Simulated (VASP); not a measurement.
Here is a VASP 6.6.1 calculation.

The input INCAR:

```
PREC     = Accurate       # precision mode
ENCUT    = 520            # plane-wave cutoff, eV
EDIFF    = 1E-6           # SCF threshold, eV
ISMEAR   = 0              # smearing method
SIGMA    = 0.01           # smearing width, eV
LREAL    = Auto         
LASPH    = True           # aspherical terms in the spheres
NELM     = 200            # most SCF steps
ALGO     = Normal         # electronic algorithm
ISIF     = 2              # what is computed and relaxed
LWAVE    = False          # write WAVECAR
LCHARG   = False          # write CHGCAR
ISPIN    = 2              # spin polarisation
MAGMOM   = 0.06 0 0 0.06 0 0 0.01 0 0 0 0 0.06 0.01 0 0.01 0.1 0.02 0.03 0.01 0.01 0.14 0.14 0.02 0.03 0.14 0.03 0.02 0.02 0.01 0.02 0.02 # initial moments
LORBIT   = 11             # projections on sites
NUPDOWN  = 2.0            # fixed moment
GGA      = PE             # functional
NELECT   = 128.0        
NBANDS   = 90             # bands
GGA_COMPAT= False        
ISYM     = -1
```

Contents of KPOINTS:

```
explicit points
1
Reciprocal
  0.25000000   0.25000000   0.25000000 1
```

The input POSCAR:

```
CaB15N15
1.0
   -3.6241103800      3.6241103800     -3.6241103800
    3.6241103800      3.6241103800      3.6241103800
    3.6241103800     -3.6241103800     -3.6241103800
B Ca N
15 1 15
Direct
   -0.0051738802     -0.0058747051     -0.0540166982
    0.0085401601      0.2586278368      0.7564976200
    0.0094123258      0.5089303649      0.5086480136
   -0.0056844503      0.6960649972      0.2445060402
    0.2588123164      0.0092805002      0.7589621894
    0.2588925707      0.5063847904      0.2581559685
    0.2471840125      0.7497026401      0.0000550592
    0.5066686888      0.0082330561      0.5086613574
    0.5092356407      0.2584946933      0.2592685979
    0.5033948392      0.5025059442      0.0066869893
    0.5029852035      0.7568968870      0.7533783368
    0.6962201029     -0.0054967868      0.2442034747
    0.7503449051      0.2469218994     -0.0002323007
    0.7569962895      0.5031561497      0.7526003741
    0.7499602702      0.7500460923      0.4969811845
    0.1481714485      0.1479979253      0.3979176137
    0.0018098835      0.2503799444      0.0073354010
    0.0096079537      0.5064644757      0.7560764686
    0.0008703718      0.7585739957      0.5003303445
    0.2505577138      0.0005664650      0.0086273353
    0.2586941597      0.2576763824      0.7917236239
    0.2579654890      0.5421693129      0.5085845755
    0.2506863935      0.7572706650      0.2516423747
    0.5063270712      0.0094163021      0.7565135279
    0.5420772851      0.2584496306      0.5075967833
    0.5067050825      0.5060214048      0.2593545265
    0.4994652058      0.7504235853      0.0008063605
    0.7575407287      0.0015588480      0.5004622263
    0.7588749193      0.2502455774      0.2506372534
    0.7509291649      0.4991304321      0.0003408555
    0.7506788700      0.7507815555      0.7492398440
```

Potentials or basis: VASP PAW PBE potentials, release 64 (B, Ca_sv, N).

Launch:

```bash
$ cat potpaw_PBE.64/B/POTCAR potpaw_PBE.64/Ca_sv/POTCAR potpaw_PBE.64/N/POTCAR > POTCAR
$ mpirun -np 1 vasp_std > vasp.out
```

Problem. Estimate the largest force.

Solution. 0.096 eV/Å.

Forces on the atoms (eV/Å):
```
B    0.010  0.005 -0.002
B    0.011 -0.016  0.003
B    0.007 -0.021  0.019
B   -0.007  0.003 -0.002
B   -0.019 -0.011 -0.006
B    0.000  0.015  0.015
B    0.005 -0.003 -0.012
B   -0.016 -0.001 -0.009
B   -0.011  0.018  0.030
B    0.010  0.011  0.000
B   -0.008  0.000 -0.010
B    0.004  0.002 -0.010
B    0.006  0.010 -0.003
B    0.011 -0.005 -0.001
B    0.001  0.000  0.004
Ca  -0.056 -0.053  0.058
N    0.009  0.011  0.003
N   -0.001 -0.008  0.007
N    0.012 -0.008 -0.019
N   -0.004  0.024  0.000
N    0.046 -0.015 -0.033
N    0.020  0.045  0.000
N   -0.009  0.012  0.000
N   -0.005 -0.013  0.003
N    0.003  0.024 -0.053
N   -0.013 -0.001  0.000
N   -0.023 -0.008  0.008
N    0.006 -0.004 -0.009
N    0.023  0.013  0.007
N   -0.003 -0.003  0.009
N   -0.009 -0.025  0.006
```

Caveat: the cell carries a net charge on a neutralising background, which shifts energy and pressure; the moment is held away from its start; the total moment is fixed, so each spin has its own Fermi level.

The PBE single point behind this (31 atoms in its input) took 2.7 min (wall time) on one MPI rank of Intel Xeon Platinum 8259CL (Skylake/Cascade Lake). The host was shared with other jobs.
